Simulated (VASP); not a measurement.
# SiO2 (P1) in VASP: further runs, part 2 of 2

VASP 6.6.1.

## (3) Single point, PBE

INCAR

```
SYSTEM = SiO2
PREC     = Accurate       ! precision mode
ENCUT    = 520            ! plane-wave cutoff, eV
EDIFF    = 1E-6           ! SCF threshold, eV
ISMEAR   = -1             ! smearing method
SIGMA    = 0.0259         ! smearing width, eV
LREAL    = Auto         
LASPH    = .True.         ! aspherical terms in the spheres
NELM     = 80             ! most SCF steps
ALGO     = Normal         ! electronic algorithm
ISIF     = 2              ! what is computed and relaxed
LWAVE    = .False.        ! write WAVECAR
LCHARG   = .True.         ! write CHGCAR
GGA      = PE             ! functional
LELF     = .True.         ! ELF
LVHAR    = .True.       
NBANDS   = 82             ! bands
```

KPOINTS

```
Automatic mesh
0
Gamma
  2 2 1
  0.5 0.5 0
```

POSCAR

```
SiO2
1.0
    6.6451950459      0.0000000000      0.0000000000
    0.0000000000      6.6451950459      0.0000000000
    0.0000000000      0.0000000000      8.2963837981
Si O
8 16
Direct
    0.4980013344      0.8774114168      0.4813435705
    0.5773755283      0.8551198213      0.9625191161
    0.8103163207      0.6518160822      0.6587849758
    0.2904957622      0.5613395806      0.6684725701
    0.8108931285      0.5724793590      0.1712502742
    0.5126337115      0.3361183509      0.9707823548
    0.2826190935      0.6492637116      0.1655130757
    0.5921037641      0.3522214147      0.4707312360
    0.7027322701      0.7656675184      0.8094091551
    0.7253489125      0.4246698525      0.6353491025
    0.7097574966      0.7984794973      0.1292670429
    0.5374718086      0.0943578022      0.9510155499
    0.7485861537      0.4193085351      1.0189640699
    0.7204802819      0.4369101253      0.3158087986
    0.3591911123      0.4485561341      0.5039869299
    0.3656329097      0.8034087733      0.6400985211
    0.3394008730      0.7533814983      0.9972350847
    0.3790588512      0.7802425609      0.3197007352
    0.3918249174      0.4253799897      0.8137955240
    0.0439409224      0.6227942102      0.2014181167
    0.5118429145      0.1198422310      0.4619920068
    0.7340699507      0.7908350265      0.5060880863
    0.3743768216      0.4043532178      0.1304561151
    0.0503368220      0.5925040534      0.6869137372
```

Potentials or basis: VASP PAW PBE potentials, release 64 (Si, O).

The run is started by

```sh
> cat potpaw_PBE.64/Si/POTCAR potpaw_PBE.64/O/POTCAR > POTCAR
> mpirun -np 1 vasp_std > vasp.out
```

OUTCAR:

```text
SYSTEM = SiO2
   PREC = Accurate
   ENCUT = 520
   EDIFF = 1E-6
   ISMEAR = -1
   LREAL = Auto
   LASPH = .True.
   NELM = 80
   ISIF = 2
   GGA = PE

 ion  position               nearest neighbor table
   1  0.498  0.877  0.481-  21 1.62  16 1.66  22 1.68  18 1.69   3 2.95   4 2.95
   2  0.577  0.855  0.963-  12 1.61   9 1.63  11 1.68  17 1.74   7 2.92   5 2.99
   3  0.810  0.652  0.659-  10 1.62   9 1.63  22 1.65  24 1.66   8 2.92   1 2.95
   4  0.290  0.561  0.668-  24 1.62  15 1.62  19 1.65  16 1.70   8 2.94   1 2.95
   5  0.811  0.572  0.171-  20 1.60  14 1.62  13 1.67  11 1.68   2 2.99   6 3.03
   6  0.513  0.336  0.971-  12 1.62  19 1.64  23 1.67  13 1.71   5 3.03   7 3.05
   7  0.283  0.649  0.166-  17 1.60  20 1.62  18 1.67  23 1.76   2 2.92   6 3.05
   8  0.592  0.352  0.471-  21 1.64  14 1.64  10 1.70  15 1.70   3 2.92   4 2.94
   9  0.703  0.766  0.809-   3 1.63   2 1.63
  10  0.725  0.425  0.635-   3 1.62   8 1.70
  11  0.710  0.798  0.129-   5 1.68   2 1.68
  12  0.537  0.094  0.951-   2 1.61   6 1.62
  13  0.749  0.419  0.019-   5 1.67   6 1.71
  14  0.720  0.437  0.316-   5 1.62   8 1.64
[... 8 lines left out ...]
  23  0.374  0.404  0.130-   6 1.67   7 1.76
  24  0.050  0.593  0.687-   4 1.62   3 1.66

  LATTYP: Found a simple tetragonal cell.
 ALAT       =     6.6451950459
 C/A-ratio  =     1.2484785986

  Lattice vectors:

 A1 = (   6.6451950459,   0.0000000000,   0.0000000000)
 A2 = (   0.0000000000,   6.6451950459,   0.0000000000)
 A3 = (   0.0000000000,   0.0000000000,   8.2963837981)

Analysis of symmetry for initial positions (statically):
=====================================================================
 Subroutine PRICEL returns:
 Original cell was already a primitive cell.

 Routine SETGRP: Setting up the symmetry group for a
 simple tetragonal supercell.

 Subroutine GETGRP returns: Found  1 space group operations
 (whereof  1 operations were pure point group operations)
 out of a pool of 16 trial point group operations.

The static configuration has the point symmetry C_1 .

[... 158 lines left out ...]
   GGA     = PE    functional components
[... 5 lines left out ...]
 non-spin polarized calculation
  energy-cutoff  :      520.00
  volume of cell :      366.36
 maximum number of plane-waves:      9855
 NGX is ok and might be reduce to    50
   NGX = 25   NGY = 25   NGZ = 31

 number of electron     127.9999996 magnetization

 Free energy of the ion-electron system (eV)
  ---------------------------------------------------
  ext. energy  EPLUGINS =         0.00000000
  ---------------------------------------------------
  free energy    TOTEN  =      -185.19607363 eV

  energy without entropy =     -185.19607363  energy(sigma->0) =     -185.19607363

 E-fermi :   0.5514     XC(G=0):  -8.0662

 val. band max:       -0.1097334910   @ k =  -0.2500   0.2500   0.0000
 cond. band min:       5.4360875635   @ k =  -0.2500   0.2500   0.0000
 fundamental gap:      5.5458210545
 Fermi energy:         0.5513598215

 k-point     1 :       0.2500    0.2500    0.0000
  band No.  band energies     occupation
      1     -19.5514      2.00000
      2     -19.0303      2.00000
      3     -18.8620      2.00000
      4     -18.7414      2.00000
      5     -18.6439      2.00000
      6     -18.2436      2.00000
[... 68 lines left out ...]
     75       8.6537      0.00000
     76       8.8075      0.00000

 k-point     2 :      -0.2500    0.2500    0.0000
  band No.  band energies     occupation
      1     -19.5514      2.00000
      2     -19.0130      2.00000
      3     -18.8956      2.00000
      4     -18.7813      2.00000
      5     -18.5527      2.00000
      6     -18.2562      2.00000
[... 68 lines left out ...]
     75       8.7203      0.00000
     76       8.8911      0.00000
 [bands above 76 left out]

------------------------ aborting loop because EDIFF is reached ----------------------------------------

  FORCE on cell =-STRESS in cart. coord.  units (eV):
  Direction    XX          YY          ZZ          XY          YZ          ZX
  --------------------------------------------------------------------------------------
  -------------------------------------------------------------------------------------
  Total      -13.4170669     -9.5500470     -3.8696334      1.2579460     -2.2480519     -3.8320955
  in kB      -58.6764549    -41.7649332    -16.9229514      5.5013376     -9.8313377    -16.7587878
  external PRESSURE =     -39.1214465 kB  Pullay stress =       0.0000000 kB

 VOLUME and BASIS-vectors are now :
 -----------------------------------------------------------------------------
  energy-cutoff  :      520.00
  volume of cell :      366.36
      direct lattice vectors                 reciprocal lattice vectors
     6.645195046  0.000000000  0.000000000     0.150484672  0.000000000  0.000000000
     0.000000000  6.645195046  0.000000000     0.000000000  0.150484672  0.000000000
     0.000000000  0.000000000  8.296383798     0.000000000  0.000000000  0.120534443

 POSITION                                       TOTAL-FORCE (eV/Angst)
 -----------------------------------------------------------------------------------
      3.30932      5.83057      3.99341        -0.435651     -0.857893     -0.848473
      3.83677      5.68244      7.98543        -0.706577     -0.379546      1.175195
      5.38471      4.33145      5.46553         1.046346     -0.384751      0.405750
      1.93040      3.73021      5.54591         0.134483      0.977561      0.154444
      5.38854      3.80424      1.42076        -0.962717      0.006105     -1.489635
      3.40655      2.23357      8.05398         0.389427      0.728321      1.306517
[... 16 lines left out ...]
      2.48781      2.68701      1.08231        -0.457554      1.375129      0.176047
      0.33450      3.93731      5.69890        -0.982539      0.683955      0.025195
 -----------------------------------------------------------------------------------
    total drift:                                0.004543      0.000721     -0.010663

  FREE ENERGIE OF THE ION-ELECTRON SYSTEM (eV)
  ---------------------------------------------------
  free  energy   TOTEN  =      -185.1960736342 eV

  energy  without entropy=     -185.1960736342  energy(sigma->0) =     -185.19607363
```

OSZICAR:

```text
N       E                     dE             d eps       ncg     rms          rms(c)
DAV:   1     0.907241783891E+03    0.90724E+03   -0.65441E+04   328   0.141E+03
DAV:   2    -0.126175706975E+03   -0.10334E+04   -0.10064E+04   420   0.330E+02
DAV:   3    -0.208531421137E+03   -0.82356E+02   -0.81877E+02   384   0.100E+02
DAV:   4    -0.210054064207E+03   -0.15226E+01   -0.15170E+01   400   0.147E+01
DAV:   5    -0.210093855426E+03   -0.39791E-01   -0.39732E-01   384   0.226E+00    0.386E+01
DAV:   6    -0.185196609211E+03    0.24897E+02   -0.10661E+02   384   0.342E+01    0.180E+01
DAV:   7    -0.185221340515E+03   -0.24731E-01   -0.32347E+00   400   0.580E+00    0.677E+00
DAV:   8    -0.185180767274E+03    0.40573E-01   -0.15498E-01   400   0.199E+00    0.282E+00
DAV:   9    -0.185190621612E+03   -0.98543E-02   -0.82525E-02   392   0.136E+00    0.500E-01
DAV:  10    -0.185194703919E+03   -0.40823E-02   -0.80369E-03   368   0.343E-01    0.260E-01
DAV:  11    -0.185196212227E+03   -0.15083E-02   -0.18870E-03   368   0.203E-01    0.566E-02
DAV:  12    -0.185196278605E+03   -0.66378E-04   -0.44014E-04   368   0.941E-02    0.567E-02
DAV:  13    -0.185196152662E+03    0.12594E-03   -0.16198E-04   376   0.666E-02    0.364E-02
DAV:  14    -0.185196096694E+03    0.55968E-04   -0.27485E-05   368   0.261E-02    0.137E-02
DAV:  15    -0.185196073679E+03    0.23015E-04   -0.17595E-05   384   0.171E-02    0.410E-03
DAV:  16    -0.185196073634E+03    0.45202E-07   -0.95393E-07   256   0.591E-03
   1 F= -.18519607E+03 E0= -.18519607E+03  d E =-.108214E-10
```

It took 2.1 min on 1 thread of Intel Xeon 8259CL, shared host; peak memory 0.36 GiB.

What came out:

- Free energy: -185.1961 eV
- Pressure: -3.9 GPa
- Largest force: 2.790 eV/Å
- Band gap on the k mesh: 5.55 eV

Forces on the atoms (eV/Å):
```
Si  -0.436 -0.858 -0.848
Si  -0.707 -0.380  1.175
Si   1.046 -0.385  0.406
Si   0.134  0.978  0.154
Si  -0.963  0.006 -1.490
Si   0.389  0.728  1.307
Si   0.861 -1.987  1.506
Si  -1.043  0.561  0.866
O    0.160  0.284  0.972
O   -1.094 -1.382 -1.630
O   -0.124 -0.641 -0.687
O    0.063  0.010 -0.208
O   -0.767  0.256 -0.846
O   -0.631 -0.453  1.785
O    0.946 -0.199 -0.593
O    0.287 -0.366 -0.176
O    1.828  1.764 -1.154
O    0.170  0.037 -0.085
O   -0.136  0.245 -0.105
O    0.519 -0.142 -0.165
O    1.096 -0.318 -0.067
O   -0.159  0.185 -0.318
O   -0.458  1.375  0.176
O   -0.983  0.684  0.025
```

Levels at points of the mesh, in eV from the valence-band top:
```csv
k point,band 61,band 62,band 63,band 64,band 65,band 66,band 67,band 68
"(0.25, 0.25, 0.00)",-0.25,-0.19,-0.13,0.00,5.55,6.87,7.10,7.51
```

Caveat: the k points lie up to 0.76 Å⁻¹ apart; the atoms stand as in a frame of molecular dynamics; a shifted mesh leaves out Γ, where band edges can lie; forces of over 1 eV/Å act on the atoms, so gaps and moduli don't describe the material at rest.

## (4) Single point, PBE

INCAR

```
PREC = Accurate
ENCUT = 520
EDIFF = 1E-6
ISMEAR = -1
SIGMA = 0.0259
LREAL = Auto
LASPH = T
NELM = 100
ALGO = Normal
ISIF = 2
LWAVE = F
LCHARG = F
GGA = PE
NBANDS = 82
```

KPOINTS is that of step 3.

POSCAR

```
SiO2
1.0
    6.6451950459      0.0000000000      0.0000000000
    0.0000000000      6.6451950459      0.0000000000
    0.0000000000      0.0000000000      8.2963837981
Si O
8 16
Direct
    0.5006236803      0.8680395323      0.4671767959
    0.5725491838      0.8458970672      0.9644673143
    0.7989560823      0.6392024569      0.6551059030
    0.2767653902      0.5647330100      0.6555504341
    0.8037806209      0.5392630277      0.1480361842
    0.5050869052      0.3310462650      0.9616315004
    0.2732380295      0.6392999710      0.1525018648
    0.5673645354      0.3412131599      0.4579952052
    0.6883408190      0.7592987061      0.8033708616
    0.7166563159      0.4113403717      0.6030761259
    0.7065026636      0.7606815097      0.1265147594
    0.5400490091      0.0839972335      0.9374178183
    0.7408548532      0.4046371824      0.9827414206
    0.6876496429      0.3992361370      0.2904329234
    0.3361628943      0.4496305946      0.4926986383
    0.3443157024      0.7964693231      0.6216809788
    0.3377020516      0.7602809195      0.9965367082
    0.3891127322      0.7783425414      0.3014772533
    0.3756187716      0.4372100412      0.8086791985
    0.0397088420      0.5884683554      0.1776487245
    0.5246520194      0.1065186191      0.4657736544
    0.7269742975      0.7661818750      0.4914144643
    0.3732561622      0.4161262357      0.1146979242
    0.0350823412      0.5885089863      0.6967082455
```

Potentials or basis: VASP PAW PBE potentials, release 64 (Si, O).

The run is started by

```sh
> cat potpaw_PBE.64/Si/POTCAR potpaw_PBE.64/O/POTCAR > POTCAR
> mpirun -np 1 vasp_std > vasp.out
```

OUTCAR:

```text
PREC = Accurate
   ENCUT = 520
   EDIFF = 1E-6
   ISMEAR = -1
   LREAL = Auto
   LASPH = T
   NELM = 100
   ISIF = 2
   GGA = PE

 ion  position               nearest neighbor table
   1  0.501  0.868  0.467-  21 1.59  22 1.66  18 1.67  16 1.72   3 2.95   4 2.95
   2  0.573  0.846  0.964-  12 1.61   9 1.65  17 1.68  11 1.71   7 2.88   5 2.97
   3  0.799  0.639  0.655-   9 1.64  24 1.64  10 1.67  22 1.67   1 2.95   8 2.99
   4  0.277  0.565  0.656-  15 1.60  16 1.63  24 1.65  19 1.66   8 2.94   1 2.95
   5  0.804  0.539  0.148-  11 1.62  20 1.62  13 1.69  14 1.69   6 2.87   2 2.97
   6  0.505  0.331  0.962-  23 1.64  13 1.65  12 1.67  19 1.69   5 2.87   7 3.01
   7  0.273  0.639  0.153-  17 1.58  20 1.60  23 1.66  18 1.72   2 2.88   6 3.01
   8  0.567  0.341  0.458-  21 1.59  10 1.63  14 1.65  15 1.72   4 2.94   3 2.99
   9  0.688  0.759  0.803-   3 1.64   2 1.65
  10  0.717  0.411  0.603-   8 1.63   3 1.67
  11  0.707  0.761  0.127-   5 1.62   2 1.71
  12  0.540  0.084  0.937-   2 1.61   6 1.67
  13  0.741  0.405  0.983-   6 1.65   5 1.69
  14  0.688  0.399  0.290-   8 1.65   5 1.69
[... 8 lines left out ...]
  23  0.373  0.416  0.115-   6 1.64   7 1.66
  24  0.035  0.589  0.697-   3 1.64   4 1.65

  LATTYP: Found a simple tetragonal cell.
 ALAT       =     6.6451950459
 C/A-ratio  =     1.2484785986

  Lattice vectors:

 A1 = (   6.6451950459,   0.0000000000,   0.0000000000)
 A2 = (   0.0000000000,   6.6451950459,   0.0000000000)
 A3 = (   0.0000000000,   0.0000000000,   8.2963837981)

Analysis of symmetry for initial positions (statically):
=====================================================================
 Subroutine PRICEL returns:
 Original cell was already a primitive cell.

 Routine SETGRP: Setting up the symmetry group for a
 simple tetragonal supercell.

 Subroutine GETGRP returns: Found  1 space group operations
 (whereof  1 operations were pure point group operations)
 out of a pool of 16 trial point group operations.

The static configuration has the point symmetry C_1 .

Analysis of symmetry for dynamics (positions and initial velocities):
[... 167 lines left out ...]
 NGX is ok and might be reduce to    50
   NGX = 25   NGY = 25   NGZ = 31

 number of electron     127.9999998 magnetization

 Free energy of the ion-electron system (eV)
  ---------------------------------------------------
  ext. energy  EPLUGINS =         0.00000000
  ---------------------------------------------------
  free energy    TOTEN  =      -185.06564827 eV

  energy without entropy =     -185.06564827  energy(sigma->0) =     -185.06564827

 E-fermi :   0.6874     XC(G=0):  -8.0489

 val. band max:       -0.0076159992   @ k =  -0.2500   0.2500   0.0000
 cond. band min:       5.4584602882   @ k =   0.2500   0.2500   0.0000
 fundamental gap:      5.4660762874
 Fermi energy:         0.6874414115

 k-point     1 :       0.2500    0.2500    0.0000
  band No.  band energies     occupation
      1     -19.5778      2.00000
      2     -19.1926      2.00000
      3     -18.8658      2.00000
      4     -18.7663      2.00000
      5     -18.6388      2.00000
      6     -18.3126      2.00000
[... 68 lines left out ...]
     75       8.7336      0.00000
     76       9.0115      0.00000

 k-point     2 :      -0.2500    0.2500    0.0000
  band No.  band energies     occupation
      1     -19.5833      2.00000
      2     -19.1681      2.00000
      3     -18.8980      2.00000
      4     -18.7982      2.00000
      5     -18.5422      2.00000
      6     -18.3804      2.00000
[... 68 lines left out ...]
     75       8.7050      0.00000
     76       8.9129      0.00000
 [bands above 76 left out]

------------------------ aborting loop because EDIFF is reached ----------------------------------------

  FORCE on cell =-STRESS in cart. coord.  units (eV):
  Direction    XX          YY          ZZ          XY          YZ          ZX
  --------------------------------------------------------------------------------------
  -------------------------------------------------------------------------------------
  Total      -11.3011582     -1.2774498     -5.7560868      2.2856411     -1.5270255     -1.5517086
  in kB      -49.4230153     -5.5866327    -25.1729212      9.9957256     -6.6780949     -6.7860404
  external PRESSURE =     -26.7275231 kB  Pullay stress =       0.0000000 kB

 VOLUME and BASIS-vectors are now :
 -----------------------------------------------------------------------------
  energy-cutoff  :      520.00
  volume of cell :      366.36
      direct lattice vectors                 reciprocal lattice vectors
     6.645195046  0.000000000  0.000000000     0.150484672  0.000000000  0.000000000
     0.000000000  6.645195046  0.000000000     0.000000000  0.150484672  0.000000000
     0.000000000  0.000000000  8.296383798     0.000000000  0.000000000  0.120534443

 POSITION                                       TOTAL-FORCE (eV/Angst)
 -----------------------------------------------------------------------------------
      3.32674      5.76829      3.87588        -1.544575     -1.861271     -0.060903
      3.80470      5.62115      8.00159        -0.116801     -0.564415      0.429082
      5.30922      4.24762      5.43501         0.200306     -0.928395     -0.250220
      1.83916      3.75276      5.43870        -0.941888      0.024696      1.803565
      5.34128      3.58351      1.22817        -1.066927     -1.355520      0.354409
      3.35640      2.19987      7.97806        -0.615240     -0.261147     -1.206010
[... 16 lines left out ...]
      2.48036      2.76524      0.95158        -0.094621     -0.850432      0.368822
      0.23313      3.91076      5.78016        -0.384438      0.425543     -0.477135
 -----------------------------------------------------------------------------------
    total drift:                                0.008571     -0.009869      0.002200

  FREE ENERGIE OF THE ION-ELECTRON SYSTEM (eV)
  ---------------------------------------------------
  free  energy   TOTEN  =      -185.0656482689 eV

  energy  without entropy=     -185.0656482689  energy(sigma->0) =     -185.06564827
```

It took 1.7 min on 1 thread of Intel Xeon 8259CL, shared host; peak memory 0.36 GiB.

Results:

| Quantity | Value |
| --- | --- |
| Free energy | -185.0656 eV |
| Pressure | -2.7 GPa |
| Largest force | 2.786 eV/Å |
| Band gap on the k mesh | 5.47 eV (least direct gap 5.48 eV) |

Forces on the atoms (eV/Å):
```
Si  -1.545 -1.861 -0.061
Si  -0.117 -0.564  0.429
Si   0.200 -0.928 -0.250
Si  -0.942  0.025  1.804
Si  -1.067 -1.356  0.354
Si  -0.615 -0.261 -1.206
Si   1.566 -0.393  2.271
Si  -0.298  1.516 -0.233
O    0.197 -0.087  0.375
O   -0.057  0.283  0.854
O   -0.782  1.500 -1.820
O   -0.377  1.304  0.481
O    0.477  0.769  0.771
O    0.818  0.664  0.033
O    1.557 -1.734 -1.454
O    1.483  1.092 -0.892
O    0.937  1.797 -1.729
O   -0.984 -0.377 -0.103
O    0.651 -0.649 -0.013
O   -0.512 -0.210  0.306
O   -0.147 -0.572 -0.242
O    0.035  0.468  0.434
O   -0.095 -0.850  0.369
O   -0.384  0.426 -0.477
```

Levels at points of the mesh, in eV from the valence-band top:
```
           k point  band 60  band 61  band 62  band 63  band 64  band 65  band 66  band 67  band 68  band 69
(0.25, 0.25, 0.00)    -0.54    -0.43    -0.28    -0.14    -0.01     5.47     6.76     7.09     7.43     7.71
```

Caveat: the k points lie up to 0.76 Å⁻¹ apart; the atoms stand as in a frame of molecular dynamics; a shifted mesh leaves out Γ, where band edges can lie; forces of over 1 eV/Å act on the atoms, so gaps and moduli don't describe the material at rest.

## (5) Overview

| cell | gap on the mesh (eV) | pressure (GPa) | largest force (eV/Å) |
| --- | --- | --- | --- |
| as given, atomic positions A | 5.69 | -1.8 | 4.14 |
| as given, atomic positions B | 5.55 | -3.9 | 2.79 |
| as given, atomic positions C | 5.47 | -2.7 | 2.79 |

Alike in all rows: task single point; level PBE; potentials or basis VASP PAW PBE potentials, release 64 (Si, O); no spin polarisation; k mesh 2 × 2 × 1, shifted; cutoff (eV) 520; smearing fermi-dirac 0.0259 eV.

Caveats: all runs use coarse meshes; the atoms stand as in a frame of molecular dynamics; a shifted mesh leaves out Γ, where band edges can lie; forces of over 1 eV/Å act on the atoms, so gaps and moduli don't describe the material at rest.

Absolute energies hang on the potentials; compare differences alone.
